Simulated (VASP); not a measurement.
A run of VASP 6.6.1 is set up as follows.

The input INCAR:

```
PREC     = Accurate       # precision mode
ENCUT    = 520            # plane-wave cutoff, eV
EDIFF    = 1E-6           # SCF threshold, eV
ISMEAR   = -1             # smearing method
SIGMA    = 0.01           # smearing width, eV
LREAL    = Auto         
LASPH    = T              # aspherical terms in the spheres
NELM     = 120            # most SCF steps
ALGO     = Normal         # electronic algorithm
ISIF     = 2              # what is computed and relaxed
LWAVE    = F              # write WAVECAR
LCHARG   = F              # write CHGCAR
GGA      = PE             # functional
NBANDS   = 166            # bands
GGA_COMPAT= F
```

File KPOINTS:

```
Automatic mesh
0
Gamma
  1 1 1
```

File POSCAR:

```
Ga16AsN15
1.0
    6.4372426918      0.0000000000      0.0000000000
   -3.2186213459      5.5748157015      0.0000000000
    0.0000000000      0.0000000000     10.4870679887
Ga N As
16 15 1
Direct
    0.3312358915      0.1627344336      0.2493757366
    0.1496105355      0.3014493521      0.5109606784
    0.3392450572      0.1671653997      0.7535305570
    0.1632715376      0.3283878879      0.9935766786
    0.3345071057      0.6639959617      0.2134409233
    0.1485306070      0.8502330555      0.5111713169
    0.3339435918      0.6646542579      0.7475295642
    0.1628318942      0.8358891279      0.9938603599
    0.8352958789      0.1635404596      0.2490757693
    0.6657678766      0.3332023975      0.4985311868
    0.8318001358      0.1670953393      0.7538055658
    0.6656255582      0.3334570551      1.0039196789
    0.8356170397      0.6676191582      0.2492528621
    0.6983475823      0.8498844289      0.5113438412
    0.8318516577      0.6596715856      0.7535632652
    0.6700406053      0.8356845390      0.9933914426
    0.3323781646      0.1670837183      0.4386648872
    0.1625029883      0.3218428723      0.1787408890
    0.3378721014      0.1692276155      0.9383363591
    0.1638575632      0.3248810031      0.6966799874
    0.1629901489      0.8358433923      0.1794448904
    0.3322158429      0.6665576905      0.9372324816
    0.1643788898      0.8349196899      0.6963808866
    0.8330682111      0.1664172616      0.4384573653
    0.6673552449      0.3320497004      0.1916634527
    0.8302147164      0.1690318468      0.9385023897
    0.6674143478      0.3316036485      0.6874045174
    0.8321136139      0.6668447565      0.4386558429
    0.6774192510      0.8369276847      0.1787056952
    0.8297987924      0.6613737563      0.9383732487
    0.6738627838      0.8348884266      0.6968440445
    0.3324237911      0.6678362697      0.4291285932
```

Potentials or basis: VASP PAW PBE potentials, release 64 (Ga_d, N, As).

Run with:

```bash
$ cat potpaw_PBE.64/Ga_d/POTCAR potpaw_PBE.64/N/POTCAR potpaw_PBE.64/As/POTCAR > POTCAR
$ mpirun -np 1 vasp_gam > vasp.out
```

Predict the pressure.

10.8 GPa.

Predict the largest force.

0.433 eV/Å.

Stress tensor (GPa, compression positive):
```
14.47  0.07  0.02
 0.07 14.55  0.03
 0.02  0.03  3.26
```

Caveat: the k points lie up to 1.13 Å⁻¹ apart, too coarse for converged energies, forces and pressures.

Time and hardware: the PBE single point behind this (32 atoms in its input) took 4.5 min on one MPI rank of Intel Xeon 8259CL. The host was shared with other jobs.
